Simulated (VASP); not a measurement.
# CoS (Pm-3m) in VASP: notebook

Runs on CoS. Level: LDA+U. Tasks: single point.

Program: VASP 6.6.1. These are calculated values, not measurements. Logs are shortened: lines on timing, memory, paths and dates and some standing lists are left out, and cuts for length are marked.

## 1. The cell of the first run

It takes space group Pm-3m (No. 221, cubic). Conventional cell: a = 3.110 Å, b = 3.110 Å, c = 3.110 Å, α = 90.00°, β = 90.00°, γ = 90.00°. Co (site symmetry m-3m) has 8 S at 2.69 Å and 6 Co at 3.11 Å within 3.6 Å. Within 3.6 Å of S (site symmetry m-3m) lie 8 Co at 2.69 Å and 6 S at 3.11 Å.

## 2. Single point, LDA+U, collinear spin, ferromagnetic start

Input file INCAR:

```
ALGO = Normal
EDIFF = 1E-6
ENCUT = 600
GGA = CA
GGA_COMPAT = F
ISIF = 2
ISMEAR = 0
ISPIN = 2
LASPH = T
LCHARG = T
LDAU = T
LDAUJ = 0.5 0
LDAUL = 2 -1
LDAUPRINT = 1
LDAUTYPE = 1
LDAUU = 5 0
LELF = T
LMAXMIX = 4
LORBIT = 11
LREAL = F
LVHAR = T
LWAVE = F
MAGMOM = 2.73 0.21
NBANDS = 18
NELM = 200
PREC = Accurate
SIGMA = 0.05
```

Input file KPOINTS:

```
k-points
0
Gamma
  6 6 6
```

Input file POSCAR:

```
CoS
1.0
    3.1097975700      0.0000000000      0.0000000000
    0.0000000000      3.1097975700      0.0000000000
    0.0000000000      0.0000000000      3.1097975700
Co S
1 1
Direct
    0.0000000000      0.0000000000      0.0000000000
    0.5000000000      0.5000000000      0.5000000000
```

Potentials or basis: VASP PAW LDA potentials, release 64 (Co, S).

Command:

```bash
> cat potpaw_LDA.64/Co/POTCAR potpaw_LDA.64/S/POTCAR > POTCAR
> mpirun -np 1 vasp_std > vasp.out
```

OUTCAR:

```text
EDIFF = 1E-6
   ENCUT = 600
   GGA = CA
   ISIF = 2
   ISMEAR = 0
   ISPIN = 2
   LASPH = T
   LORBIT = 11
   LREAL = F
   NELM = 200
   PREC = Accurate

 ion  position               nearest neighbor table
   1  0.000  0.000  0.000-   2 2.69   2 2.69   2 2.69   2 2.69   2 2.69   2 2.69   2 2.69   2 2.69

   2  0.500  0.500  0.500-   1 2.69   1 2.69   1 2.69   1 2.69   1 2.69   1 2.69   1 2.69   1 2.69

  LATTYP: Found a simple cubic cell.
 ALAT       =     3.1097975700

  Lattice vectors:

 A1 = (   3.1097975700,   0.0000000000,   0.0000000000)
 A2 = (   0.0000000000,   3.1097975700,   0.0000000000)
 A3 = (   0.0000000000,   0.0000000000,   3.1097975700)

Analysis of symmetry for initial positions (statically):
=====================================================================
 Subroutine PRICEL returns:
 Original cell was already a primitive cell.

 Routine SETGRP: Setting up the symmetry group for a
 simple cubic supercell.

 Subroutine GETGRP returns: Found 48 space group operations
 (whereof 48 operations were pure point group operations)
 out of a pool of 48 trial point group operations.

The static configuration has the point symmetry O_h .

Analysis of symmetry for dynamics (positions and initial velocities):
=====================================================================
 Subroutine PRICEL returns:
 Original cell was already a primitive cell.

 Routine SETGRP: Setting up the symmetry group for a
 simple cubic supercell.

 Subroutine GETGRP returns: Found 48 space group operations
 (whereof 48 operations were pure point group operations)
 out of a pool of 48 trial point group operations.

The dynamic configuration has the point symmetry O_h .

Analysis of structural, dynamic, and magnetic symmetry:
=====================================================================
 Subroutine PRICEL returns:
 Original cell was already a primitive cell.

 Routine SETGRP: Setting up the symmetry group for a
 simple cubic supercell.

 Subroutine GETGRP returns: Found 48 space group operations
 (whereof 48 operations were pure point group operations)
 out of a pool of 48 trial point group operations.

The overall configuration has the point symmetry O_h .

 Subroutine INISYM returns: Found 48 space group operations
 (whereof 48 operations are pure point group operations),
 and found     1 'primitive' translations

----------------------------------------------------------------------------------------

                                     Primitive cell

  volume of cell :      30.0744

  direct lattice vectors                    reciprocal lattice vectors
     3.109797570  0.000000000  0.000000000     0.321564339  0.000000000  0.000000000
     0.000000000  3.109797570  0.000000000     0.000000000  0.321564339  0.000000000
     0.000000000  0.000000000  3.109797570     0.000000000  0.000000000  0.321564339

  length of vectors
     3.109797570  3.109797570  3.109797570     0.321564339  0.321564339  0.321564339

  position of ions in fractional coordinates (direct lattice)
     0.000000000  0.000000000  0.000000000
     0.500000000  0.500000000  0.500000000

  ion indices of the primitive-cell ions
   primitive index   ion index
                 1           1
                 2           2

----------------------------------------------------------------------------------------

 KPOINTS: k-points

Automatic generation of k-mesh.
 Grid dimensions read from file:
 generate k-points for:    6    6    6

 Generating k-lattice:
[... 67 lines left out ...]
   PSTRESS=    0.0 pullay stress
   NELECT =      15.0000    total number of electrons
   NUPDOWN=      -1.0000    fix difference up-down
   EMIN   =  10.00;   EMAX   =-10.00  energy-range for DOS
   EFERMI =   0.00;   METHOD = LEGACY
   ISMEAR =     0;   SIGMA  =   0.05  broadening in eV -4-tet -1-fermi 0-gaus
   EFERMI_NEDOS =   21; number of points for ismear=-14 and -15
   IALGO  =     38    algorithm
   IMIX   =      4    mixing-type and parameters
     AMIX     =   0.40;   BMIX     =  1.00
     AMIX_MAG =   1.60;   BMIX_MAG =  1.00
  volume/ion in A,a.u.               =      15.04       101.48
  Fermi-wavevector in a.u.,A,eV,Ry     =   1.298294  2.453420 22.933544  1.685568
  Thomas-Fermi vector in A             =   2.429632
   LORBIT       =     11    0 simple, 1 ext, 2 COOP (PROOUT), +10 PAW based schemes
 LDA+U is selected, type is set to LDAUTYPE =  1
   angular momentum for each species LDAUL =     2   -1
   U (eV)           for each species LDAUU =   5.0  0.0
   J (eV)           for each species LDAUJ =   0.5  0.0
   GGA     = CA    functional components
   LHFCALC =     F    Hartree Fock is set to
   AEXX    =    0.0000 exact exchange contribution
   IVDW    =     0    specifies the selected vdW correction
   LEPSILON=     F    determine dielectric tensor
   LRPA    =     F    only Hartree local field effects (RPA)
 spin polarized calculation
 Gauss-broadening in eV      SIGMA  =   0.05
  energy-cutoff  :      600.00
  volume of cell :       30.07
 maximum number of plane-waves:      1024
 NGX is ok and might be reduce to    28

atom =   1  type =  1  l = 2

 onsite density matrix

spin component  1

  0.9757 -0.0000 -0.0000 -0.0000 -0.0000
 -0.0000  0.9757  0.0000 -0.0000  0.0000
 -0.0000  0.0000  0.9519  0.0000  0.0000
 -0.0000 -0.0000  0.0000  0.9757 -0.0000
 -0.0000  0.0000  0.0000 -0.0000  0.9519

spin component  2

  0.1609  0.0000  0.0000 -0.0000  0.0000
  0.0000  0.1609 -0.0000  0.0000 -0.0000
  0.0000 -0.0000  0.9383 -0.0000 -0.0000
 -0.0000  0.0000 -0.0000  0.1609  0.0000
  0.0000 -0.0000 -0.0000  0.0000  0.9383

 occupancies and eigenvectors

  o =  0.1609  v =  0.0000  0.0000  0.0000  0.0000  0.0000  0.0000  0.9952  0.0000  0.0976  0.0000      0.0000  0.0000  0.0000  0.0000  0.0000  0.0000  0.0000  0.0000  0.0000  0.0000
  o =  0.1609  v =  0.0000  0.0000  0.0000  0.0000  0.0000  1.0000  0.0000  0.0000  0.0000  0.0000      0.0000  0.0000  0.0000  0.0000  0.0000  0.0000  0.0000  0.0000  0.0000  0.0000
  o =  0.1609  v =  0.0000  0.0000  0.0000  0.0000  0.0000  0.0000  0.0976  0.0000 -0.9952  0.0000      0.0000  0.0000  0.0000  0.0000  0.0000  0.0000  0.0000  0.0000  0.0000  0.0000
  o =  0.9383  v =  0.0000  0.0000  0.0000  0.0000  0.0000  0.0000  0.0000 -0.9729 -0.0000 -0.2313      0.0000  0.0000  0.0000  0.0000  0.0000  0.0000  0.0000  0.0000  0.0000  0.0000
  o =  0.9383  v =  0.0000  0.0000  0.0000  0.0000  0.0000  0.0000 -0.0000 -0.2313 -0.0000  0.9729      0.0000  0.0000  0.0000  0.0000  0.0000  0.0000  0.0000  0.0000  0.0000  0.0000
  o =  0.9519  v =  0.0000  0.0000 -0.0911 -0.0000  0.9958  0.0000  0.0000  0.0000  0.0000  0.0000      0.0000  0.0000  0.0000  0.0000  0.0000  0.0000  0.0000  0.0000  0.0000  0.0000
  o =  0.9519  v =  0.0000  0.0000 -0.9958  0.0000 -0.0911  0.0000  0.0000  0.0000  0.0000  0.0000      0.0000  0.0000  0.0000  0.0000  0.0000  0.0000  0.0000  0.0000  0.0000  0.0000
  o =  0.9757  v =  0.0000  0.1982 -0.0000 -0.9802 -0.0000  0.0000  0.0000  0.0000  0.0000  0.0000      0.0000  0.0000  0.0000  0.0000  0.0000  0.0000  0.0000  0.0000  0.0000  0.0000
  o =  0.9757  v =  0.0000 -0.9802 -0.0000 -0.1982  0.0000  0.0000  0.0000  0.0000  0.0000  0.0000      0.0000  0.0000  0.0000  0.0000  0.0000  0.0000  0.0000  0.0000  0.0000  0.0000
  o =  0.9757  v =  1.0000  0.0000  0.0000  0.0000  0.0000  0.0000  0.0000  0.0000  0.0000  0.0000      0.0000  0.0000  0.0000  0.0000  0.0000  0.0000  0.0000  0.0000  0.0000  0.0000

 number of electron      14.9999992 magnetization       2.7678927

 Free energy of the ion-electron system (eV)
  ---------------------------------------------------
  ext. energy  EPLUGINS =         0.00000000
  ---------------------------------------------------
  free energy    TOTEN  =        -9.32936037 eV

  energy without entropy =       -9.32536460  energy(sigma->0) =       -9.32736248

 E-fermi :   8.0410     XC(G=0): -11.6881

 val. band max:        8.0289021640   @ k =   0.5000   0.3333   0.1667
 cond. band min:       8.0431265794   @ k =   0.5000   0.3333   0.3333
 fundamental gap:      0.0142244154
 Fermi energy:         8.0410156111

 spin component 1

 k-point     1 :       0.0000    0.0000    0.0000
  band No.  band energies     occupation
      1      -7.1679      1.00000
      2       2.0785      1.00000
      3       2.0785      1.00000
      4       2.0785      1.00000
      5       2.3523      1.00000
      6       2.3523      1.00000
[... 396 lines left out ...]
      4       0.3915      1.00000
      5       3.5962      1.00000
      6       3.5962      1.00000
[... 10 lines left out ...]
     17      27.9744      0.00000
     18      27.9744      0.00000
 Fermi energy:         8.0410156111

 spin component 2

 k-point     1 :       0.0000    0.0000    0.0000
  band No.  band energies     occupation
      1      -6.9272      1.00000
      2       3.4672      1.00000
      3       3.4673      1.00000
      4       6.6711      1.00000
      5       6.6711      1.00000
      6       6.6711      1.00000
[... 397 lines left out ...]
      5       4.9439      1.00000
      6       4.9440      1.00000
[... 10 lines left out ...]
     17      29.3115      0.00000
     18      29.3115      0.00000

------------------------ aborting loop because EDIFF is reached ----------------------------------------

  FORCE on cell =-STRESS in cart. coord.  units (eV):
  Direction    XX          YY          ZZ          XY          YZ          ZX
  --------------------------------------------------------------------------------------
  -------------------------------------------------------------------------------------
  Total       -1.7261314     -1.7261314     -1.7261314      0.0000000      0.0000000      0.0000000
  in kB      -91.9576952    -91.9576952    -91.9576952      0.0000000      0.0000000      0.0000000
  external PRESSURE =     -91.9576952 kB  Pullay stress =       0.0000000 kB

 VOLUME and BASIS-vectors are now :
 -----------------------------------------------------------------------------
  energy-cutoff  :      600.00
  volume of cell :       30.07
      direct lattice vectors                 reciprocal lattice vectors
     3.109797570  0.000000000  0.000000000     0.321564339  0.000000000  0.000000000
     0.000000000  3.109797570  0.000000000     0.000000000  0.321564339  0.000000000
     0.000000000  0.000000000  3.109797570     0.000000000  0.000000000  0.321564339

 POSITION                                       TOTAL-FORCE (eV/Angst)
 -----------------------------------------------------------------------------------
      0.00000      0.00000      0.00000         0.000000      0.000000      0.000000
      1.55490      1.55490      1.55490         0.000000      0.000000      0.000000
 -----------------------------------------------------------------------------------
    total drift:                               -0.000000      0.000000      0.000000

  FREE ENERGIE OF THE ION-ELECTRON SYSTEM (eV)
  ---------------------------------------------------
  free  energy   TOTEN  =        -9.3293603673 eV

  energy  without entropy=       -9.3253646001  energy(sigma->0) =       -9.32736248

 total charge

# of ion       s       p       d       tot
------------------------------------------
    1        0.287   0.266   7.169   7.722
    2        1.362   2.307   0.000   3.669
--------------------------------------------------
tot          1.649   2.573   7.169  11.391

 magnetization (x)

# of ion       s       p       d       tot
------------------------------------------
    1        0.019   0.021   2.470   2.510
    2        0.022   0.139   0.000   0.160
--------------------------------------------------
tot          0.041   0.159   2.470   2.670
```

It took 64 s on 1 thread of Intel Xeon (Emerald Rapids), shared host; peak memory 0.16 GiB.

Results:

```
Free energy                                           : -9.3294 eV
Pressure                                              : -9.2 GPa
Net moment                                            : 2.77 μB per cell
Site moments                                          : Co +2.51; S +0.16 μB
Valence electrons inside the program's atomic spheres : Co 7.72; S 3.67
```

Eigenvalues of the final occupation matrices:
| site | spin | trace | eigenvalues |
| --- | --- | --- | --- |
| site 1 d | 1 | 4.83 | 0.95 0.95 0.98 0.98 0.98 |
| site 1 d | 2 | 2.36 | 0.16 0.16 0.16 0.94 0.94 |

Caveat: the cell stands under tension; a cell with one magnetic atom can't hold antiferromagnetic order, which such compounds often take. The state reached can hang on the start; a lower one may exist.

## 3. Single point, LDA+U, collinear spin, ferromagnetic start

Input file INCAR:

```
SYSTEM = CoS
PREC = Accurate
ENCUT = 600
EDIFF = 1E-6
ISMEAR = 0
SIGMA = 0.05
LREAL = .FALSE.
LASPH = .TRUE.
NELM = 200
ALGO = Normal
ISIF = 2
LWAVE = .FALSE.
LCHARG = .FALSE.
ISPIN = 2
MAGMOM = 2.81 0.36
LORBIT = 11
NUPDOWN = 3.0
LMAXMIX = 4
LDAU = .TRUE.
LDAUTYPE = 1
LDAUL = 2 -1
LDAUU = 5 0
LDAUJ = 0.5 0
LDAUPRINT = 1
GGA = CA
NBANDS = 18
GGA_COMPAT = .FALSE.
```

Input file KPOINTS:

```
Automatic mesh
0
G
  6 6 6
  0 0 0
```

POSCAR is that of step 2.

Potentials or basis: VASP PAW LDA potentials, release 64 (Co, S).

Command:

```bash
> cat potpaw_LDA.64/Co/POTCAR potpaw_LDA.64/S/POTCAR > POTCAR
> mpirun -np 1 vasp_std > vasp.out
```

It took 32 s on 1 thread of Intel Xeon (Emerald Rapids), shared host; peak memory 0.16 GiB.

The run converged. Its results:

- Free energy: -9.3157 eV
- Pressure: -7.3 GPa
- Net moment: 3.00 μB per cell
- Site moments: Co +2.58; S +0.26 μB
- Valence electrons inside the program's atomic spheres: Co 7.69; S 3.69

Eigenvalues of the final occupation matrices:
```csv
site,spin,trace,eigenvalues
site 1 d,1,4.85,0.95 0.95 0.98 0.98 0.98
site 1 d,2,2.31,0.14 0.14 0.14 0.94 0.94
```

Caveat: the cell stands under tension; the total moment is fixed, so each spin has its own Fermi level and the state may be an excited one; a cell with one magnetic atom can't hold antiferromagnetic order, which such compounds often take.

## 4. Single point, LDA+U, collinear spin, ferromagnetic start

Input file INCAR:

```
SYSTEM = CoS
PREC = Accurate ; ENCUT = 600
EDIFF = 1E-6 ; ISMEAR = 0
SIGMA = 0.05 ; LREAL = .False.
LASPH = .True. ; NELM = 200
ALGO = Normal ; ISIF = 2
LWAVE = .False. ; LCHARG = .False.
ISPIN = 2 ; MAGMOM = 2.71 0.19
LORBIT = 11 ; NUPDOWN = 2.7
LMAXMIX = 4 ; LDAU = .True.
LDAUTYPE = 1 ; LDAUL = 2 -1
LDAUU = 5 0 ; LDAUJ = 0.5 0
LDAUPRINT = 1 ; GGA = CA
NBANDS = 18 ; GGA_COMPAT = .False.
```

Input file KPOINTS:

```
regular mesh
0
Gamma
  6 6 6
  0 0 0
```

POSCAR is that of step 3.

Command:

```bash
> cat potpaw_LDA.64/Co/POTCAR potpaw_LDA.64/S/POTCAR > POTCAR
> mpirun -np 1 vasp_std > vasp.out
```

It took 26 s on 1 thread of Intel Xeon 8481C, shared host; peak memory 0.16 GiB.

Results (log left out):

* Free energy: -9.3284 eV
* Pressure: -9.6 GPa
* Net moment: 2.70 μB per cell
* Site moments: Co +2.48; S +0.15 μB
* Valence electrons inside the program's atomic spheres: Co 7.73; S 3.67

Eigenvalues of the final occupation matrices:
```csv
site,spin,trace,eigenvalues
site 1 d,1,4.83,0.95 0.95 0.97 0.97 0.97
site 1 d,2,2.38,0.17 0.17 0.17 0.94 0.94
```

Caveat: the cell stands under tension; the total moment is fixed, so each spin has its own Fermi level and the state may be an excited one; a cell with one magnetic atom can't hold antiferromagnetic order, which such compounds often take. The state reached can hang on the start; a lower one may exist.

## 5. Single point, LDA+U, collinear spin, zero start

Input file INCAR:

```
SYSTEM = CoS
ALGO = Normal
EDIFF = 1E-6
ENCUT = 600
GGA_COMPAT = .FALSE.
ISIF = 2
ISMEAR = 0
ISPIN = 2
LASPH = .TRUE.
LCHARG = .FALSE.
LDAU = .TRUE.
LDAUJ = 0.5 0
LDAUL = 2 -1
LDAUPRINT = 1
LDAUTYPE = 1
LDAUU = 5 0
LMAXMIX = 4
LORBIT = 11
LREAL = .FALSE.
LWAVE = .FALSE.
MAGMOM = 0 0
NBANDS = 18
NELM = 200
NUPDOWN = 0.0
PREC = Accurate
SIGMA = 0.05
```

Input file KPOINTS:

```
k-points
0
G
  6 6 6
  0 0 0
```

POSCAR is that of step 4.

Command:

```bash
> cat potpaw_LDA.64/Co/POTCAR potpaw_LDA.64/S/POTCAR > POTCAR
> mpirun -np 1 vasp_std > vasp.out
```

Wall time 14 s (1 thread of Intel Xeon 8481C, shared host); peak memory 0.16 GiB.

It converged, with:

- Free energy: -7.7018 eV
- Pressure: -31.0 GPa
- Net moment: 0.00 μB per cell
- Valence electrons inside the program's atomic spheres: Co 7.97; S 3.51

Eigenvalues of the final occupation matrices:
```csv
site,spin,trace,eigenvalues
site 1 d,1,3.76,0.65 0.65 0.65 0.91 0.91
site 1 d,2,3.76,0.65 0.65 0.65 0.91 0.91
```

Caveat: the cell stands under tension; the total moment is fixed, so each spin has its own Fermi level.

## 6. Single point, LDA+U, collinear spin, ferromagnetic start

Input file INCAR:

```
SYSTEM = CoS
PREC = Accurate
ENCUT = 600
EDIFF = 1E-6
ISMEAR = 0
SIGMA = 0.05
LREAL = .FALSE.
LASPH = .TRUE.
NELM = 200
ALGO = Normal
ISIF = 2
LWAVE = .FALSE.
LCHARG = .FALSE.
ISPIN = 2
MAGMOM = 1.5 0
LORBIT = 11
NUPDOWN = 1.5
LMAXMIX = 4
LDAU = .TRUE.
LDAUTYPE = 1
LDAUL = 2 -1
LDAUU = 5 0
LDAUJ = 0.5 0
LDAUPRINT = 1
NBANDS = 18
GGA_COMPAT = .FALSE.
```

Input file KPOINTS:

```
Automatic mesh
0
G
  6 6 6
  0 0 0
```

POSCAR is that of step 5.

Potentials or basis: VASP PAW LDA potentials, release 64 (Co, S).

Command:

```bash
> cat potpaw_LDA.64/Co/POTCAR potpaw_LDA.64/S/POTCAR > POTCAR
> mpirun -np 1 vasp_std > vasp.out
```

It took 39 s on 1 thread of Intel Xeon 8481C, shared host; peak memory 0.16 GiB.

It converged, with:

```yaml
Free_energy: -8.0351 eV
Pressure: -25.8 GPa
Net_moment: 1.50 μB per cell
Site_moments: Co +1.79; S -0.12 μB
Valence_electrons_inside_the_program's_atomic_spheres: Co 7.90; S 3.53
```

Eigenvalues of the final occupation matrices:
```csv
site,spin,trace,eigenvalues
site 1 d,1,4.61,0.91 0.91 0.91 0.94 0.94
site 1 d,2,2.81,0.55 0.55 0.55 0.58 0.58
```

Caveat: the cell stands under tension; the total moment is fixed, so each spin has its own Fermi level and the state may be an excited one; a cell with one magnetic atom can't hold antiferromagnetic order, which such compounds often take.

## 7. Summary

```csv
spin,fixed moment (μB),pressure (GPa),moment (μB)
"collinear, ferromagnetic start",-,-9.2,2.77
"collinear, ferromagnetic start",3.0,-7.3,3.00
"collinear, ferromagnetic start",2.7,-9.6,2.70
"collinear, zero start",0.0,-31.0,0.00
"collinear, ferromagnetic start",1.5,-25.8,1.50
```

Alike in all rows: task single point; level LDA+U; potentials or basis VASP PAW LDA potentials, release 64 (Co, S); Co d U = 5.0 eV, J = 0.5 eV; cell as given; k mesh 6 × 6 × 6; cutoff (eV) 600; smearing gaussian 0.05 eV.

Caveats: the cell stands under tension; a cell with one magnetic atom can't hold antiferromagnetic order, which such compounds often take (at least some runs); the total moment is fixed, so each spin has its own Fermi level and the state may be an excited one (at least some runs); the total moment is fixed, so each spin has its own Fermi level (at least some runs).

Absolute energies hang on the potentials; compare differences alone.
